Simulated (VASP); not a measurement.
# ZrH (P4_2/mmc) in VASP: a series of runs, part 2 of 2

VASP 6.6.1. The steps go on from the part before.

## Step 3: Single point, r2SCAN

POSCAR

```
ZrH
1.0
    3.0515838224      0.0000000000      0.0000000000
    0.0000000000      3.0515838224      0.0000000000
    0.0000000000      0.0000000000      5.5874955251
Zr H
2 2
Direct
    0.0000000000      0.5000000000      0.0000000000
    0.5000000000      0.0000000000      0.5000000000
    0.0000000000      0.0000000000      0.7500000000
    0.0000000000      0.0000000000      0.2500000000
```

INCAR.step1

```
SYSTEM = ZrH
PREC = Accurate
ENCUT = 520
ISMEAR = 0
SIGMA = 0.15
LREAL = .FALSE.
LASPH = .TRUE.
NELM = 100
NBANDS = 21
GGA = PE
ALGO = Normal
EDIFF = 1E-4
LWAVE = .TRUE.
LCHARG = .FALSE.
```

INCAR.step2

```
SYSTEM = ZrH
PREC = Accurate
ENCUT = 520
EDIFF = 1E-6
ISMEAR = 0
SIGMA = 0.15
LREAL = .FALSE.
LASPH = .TRUE.
NELM = 100
ALGO = Normal
ISIF = 2
LWAVE = .FALSE.
LCHARG = .TRUE.
METAGGA = R2SCAN
LMIXTAU = .TRUE.
LELF = .TRUE.
LVHAR = .TRUE.
NBANDS = 21
ISTART = 1
```

KPOINTS

```
Automatic mesh
0
G
  16 16 12
  0 0 0
```

Potentials or basis: VASP PAW PBE potentials, release 64 (Zr_sv, H).

On the command line:

```
$ cat potpaw_PBE.64/Zr_sv/POTCAR potpaw_PBE.64/H/POTCAR > POTCAR
$ cp INCAR.step1 INCAR
$ mpirun -np 1 vasp_std > vasp.out
$ cp INCAR.step2 INCAR
$ mpirun -np 1 vasp_std > vasp.out
```

OUTCAR:

```text
SYSTEM = ZrH
   PREC = Accurate
   ENCUT = 520
   EDIFF = 1E-6
   ISMEAR = 0
   LREAL = .FALSE.
   LASPH = .TRUE.
   NELM = 100
   ISIF = 2
   METAGGA = R2SCAN
   ISTART = 1

 ion  position               nearest neighbor table
   1  0.000  0.500  0.000-   3 2.07   4 2.07   3 2.07   4 2.07   2 3.53   2 3.53   2 3.53   2 3.53
                             2 3.53   2 3.53   2 3.53   2 3.53
   2  0.500  0.000  0.500-   3 2.07   4 2.07   3 2.07   4 2.07   1 3.53   1 3.53   1 3.53   1 3.53
                             1 3.53   1 3.53   1 3.53   1 3.53
   3  0.000  0.000  0.750-   1 2.07   2 2.07   1 2.07   2 2.07
   4  0.000  0.000  0.250-   1 2.07   2 2.07   1 2.07   2 2.07

  LATTYP: Found a simple tetragonal cell.
 ALAT       =     3.0515838224
 C/A-ratio  =     1.8310149255

  Lattice vectors:

 A1 = (   3.0515838224,   0.0000000000,   0.0000000000)
 A2 = (   0.0000000000,   3.0515838224,   0.0000000000)
 A3 = (   0.0000000000,   0.0000000000,   5.5874955251)

Analysis of symmetry for initial positions (statically):
=====================================================================
 Subroutine PRICEL returns:
 Original cell was already a primitive cell.

 Routine SETGRP: Setting up the symmetry group for a
 simple tetragonal supercell.

 Subroutine GETGRP returns: Found 16 space group operations
 (whereof  8 operations were pure point group operations)
 out of a pool of 16 trial point group operations.

The static configuration has the point symmetry D_2h.
 The point group associated with its full space group is D_4h.

Analysis of symmetry for dynamics (positions and initial velocities):
=====================================================================
 Subroutine PRICEL returns:
 Original cell was already a primitive cell.

 Routine SETGRP: Setting up the symmetry group for a
 simple tetragonal supercell.

 Subroutine GETGRP returns: Found 16 space group operations
 (whereof  8 operations were pure point group operations)
 out of a pool of 16 trial point group operations.

The dynamic configuration has the point symmetry D_2h.
 The point group associated with its full space group is D_4h.

 Subroutine INISYM returns: Found 16 space group operations
 (whereof  8 operations are pure point group operations),
 and found     1 'primitive' translations

----------------------------------------------------------------------------------------

                                     Primitive cell

  volume of cell :      52.0317

  direct lattice vectors                    reciprocal lattice vectors
     3.051583822  0.000000000  0.000000000     0.327698683  0.000000000  0.000000000
     0.000000000  3.051583822  0.000000000     0.000000000  0.327698683  0.000000000
     0.000000000  0.000000000  5.587495525     0.000000000  0.000000000  0.178971061

  length of vectors
     3.051583822  3.051583822  5.587495525     0.327698683  0.327698683  0.178971061

  position of ions in fractional coordinates (direct lattice)
     0.000000000  0.500000000  0.000000000
     0.500000000  0.000000000  0.500000000
     0.000000000  0.000000000  0.750000000
     0.000000000  0.000000000  0.250000000

  ion indices of the primitive-cell ions
   primitive index   ion index
                 1           1
                 2           2
                 3           3
[... 25 lines left out ...]

 Found    315 irreducible k-points:

 Following reciprocal coordinates:
            Coordinates               Weight
  0.000000  0.000000  0.000000      1.000000
  0.062500  0.000000  0.000000      4.000000
  0.125000  0.000000  0.000000      4.000000
  0.187500  0.000000  0.000000      4.000000
  0.250000  0.000000  0.000000      4.000000
  0.312500  0.000000  0.000000      4.000000
[... 16 lines left out ...]
  0.437500  0.125000  0.000000      8.000000
  0.500000  0.125000  0.000000      4.000000
 [... further k-points ...]
   k-points           NKPTS =    315   k-points in BZ     NKDIM =    315   number of bands    NBANDS=     21
   number of dos      NEDOS =    301   number of ions     NIONS =      4
   total plane-waves  NPLWV =  24192
   dimension x,y,z NGX =    24 NGY =   24 NGZ =   42
   dimension x,y,z NGXF=    48 NGYF=   48 NGZF=   84
   ions per type =               2   2
   NGX,Y,Z   is equivalent  to a cutoff of  13.07, 13.07, 12.50 a.u.
   NGXF,Y,Z  is equivalent  to a cutoff of  26.15, 26.15, 24.99 a.u.
 SYSTEM =  ZrH
   PREC   = accura    normal or accurate (medium, high low for compatibility)
   ISTART =      1    job   : 0-new  1-cont  2-samecut
   ICHARG =      0    charge: 1-file 2-atom 10-const
   ISPIN  =      1    spin polarized calculation?
   LNONCOLLINEAR =      F non collinear calculations
   LSORBIT =      F    spin-orbit coupling
   LASPH  =      T    aspherical Exc in radial PAW
   ENCUT  =  520.0 eV  38.22 Ry    6.18 a.u.   5.67  5.67 10.39*2*pi/ulx,y,z
   NELM   =    100;   NELMIN=  2; NELMDL=  0     # of ELM steps
   EDIFF  = 0.1E-05   stopping-criterion for ELM
   LREAL  =      F    real-space projection
   EDIFFG = 0.1E-04   stopping-criterion for IOM
   NSW    =      0    number of steps for IOM
   IBRION =     -1    ionic relax: 0-MD 1-quasi-New 2-CG
   NFREE  =      0    steps in history (QN), initial steepest desc. (CG)
   ISIF   =      2    stress and relaxation
   ISYM   =      2    0-nonsym 1-usesym 2-fastsym
   POTIM  = 0.5000    time-step for ionic-motion
   TEBEG  =    0.0;   TEEND  =   0.0 temperature during run
   PSTRESS=    0.0 pullay stress
   NELECT =      26.0000    total number of electrons
   NUPDOWN=      -1.0000    fix difference up-down
   EMIN   =  10.00;   EMAX   =-10.00  energy-range for DOS
   EFERMI =   0.00;   METHOD = LEGACY
   ISMEAR =     0;   SIGMA  =   0.15  broadening in eV -4-tet -1-fermi 0-gaus
   EFERMI_NEDOS =   21; number of points for ismear=-14 and -15
   IALGO  =     38    algorithm
   IMIX   =      4    mixing-type and parameters
     AMIX     =   0.40;   BMIX     =  1.00
     AMIX_MAG =   1.60;   BMIX_MAG =  1.00
  volume/ion in A,a.u.               =      13.01        87.78
  Fermi-wavevector in a.u.,A,eV,Ry     =   1.299102  2.454947 22.962100  1.687667
  Thomas-Fermi vector in A             =   2.430388
   LORBIT       =      0    0 simple, 1 ext, 2 COOP (PROOUT), +10 PAW based schemes
   METAGGA = R2SCAN    functional components
   LHFCALC =     F    Hartree Fock is set to
   AEXX    =    0.0000 exact exchange contribution
   IVDW    =     0    specifies the selected vdW correction
   LEPSILON=     F    determine dielectric tensor
   LRPA    =     F    only Hartree local field effects (RPA)
 non-spin polarized calculation
 Gauss-broadening in eV      SIGMA  =   0.15
  energy-cutoff  :      520.00
  volume of cell :       52.03
 maximum number of plane-waves:      1421
 NGX is ok and might be reduce to    24

 number of electron      26.0000000 magnetization

 Free energy of the ion-electron system (eV)
  ---------------------------------------------------
  ext. energy  EPLUGINS =         0.00000000
  ---------------------------------------------------
  free energy    TOTEN  =       -54.06237994 eV

  energy without entropy =      -54.03829928  energy(sigma->0) =      -54.05033961

 E-fermi :   8.0158     XC(G=0): -11.8551

 val. band max:        7.9993554069   @ k =   0.4375   0.1250   0.3333
 cond. band min:       8.0183582788   @ k =   0.5000   0.0625   0.1667
 fundamental gap:      0.0190028719
 Fermi energy:         8.0157570606

 k-point     1 :       0.0000    0.0000    0.0000
  band No.  band energies     occupation
      1     -42.3444      2.00000
      2     -42.2778      2.00000
      3     -20.0205      2.00000
      4     -19.4296      2.00000
      5     -19.2907      2.00000
      6     -19.2907      2.00000
[... 565 lines left out ...]
     20      14.5582      0.00000
     21      15.6208      0.00000

 [... further k-points ...]

------------------------ aborting loop because EDIFF is reached ----------------------------------------

  FORCE on cell =-STRESS in cart. coord.  units (eV):
  Direction    XX          YY          ZZ          XY          YZ          ZX
  --------------------------------------------------------------------------------------
  -------------------------------------------------------------------------------------
  Total        1.6899842      1.6899842     -4.0639679      0.0000000      0.0000000      0.0000000
  in kB       52.0385787     52.0385787   -125.1391084      0.0000000      0.0000000      0.0000000
  external PRESSURE =      -7.0206503 kB  Pullay stress =       0.0000000 kB

 VOLUME and BASIS-vectors are now :
 -----------------------------------------------------------------------------
  energy-cutoff  :      520.00
  volume of cell :       52.03
      direct lattice vectors                 reciprocal lattice vectors
     3.051583822  0.000000000  0.000000000     0.327698683  0.000000000  0.000000000
     0.000000000  3.051583822  0.000000000     0.000000000  0.327698683  0.000000000
     0.000000000  0.000000000  5.587495525     0.000000000  0.000000000  0.178971061

 POSITION                                       TOTAL-FORCE (eV/Angst)
 -----------------------------------------------------------------------------------
      0.00000      1.52579      0.00000        -0.000000     -0.000000     -0.000000
      1.52579      0.00000      2.79375        -0.000000     -0.000000     -0.000000
      0.00000      0.00000      4.19062        -0.000000     -0.000000      0.000000
      0.00000      0.00000      1.39687         0.000000      0.000000     -0.000000
 -----------------------------------------------------------------------------------
    total drift:                                0.000000      0.000000     -0.000000

  FREE ENERGIE OF THE ION-ELECTRON SYSTEM (eV)
  ---------------------------------------------------
  free  energy   TOTEN  =       -54.0623799430 eV

  energy  without entropy=      -54.0382992754  energy(sigma->0) =      -54.05033961
```

It took 7.4 min on 1 thread of Intel Xeon Platinum 8488C (Sapphire Rapids), shared host; peak memory 0.4 GiB.

What came out:

```
Free energy            : -54.0624 eV
Pressure               : -0.7 GPa
Band gap on the k mesh : zero (bands 13 and 14 overlap by 0.97 eV)
```

Caveat: the stress differs along the axes, from -13 to 5 GPa; the PAW data sets were made with another functional, which shifts forces and pressure a little.
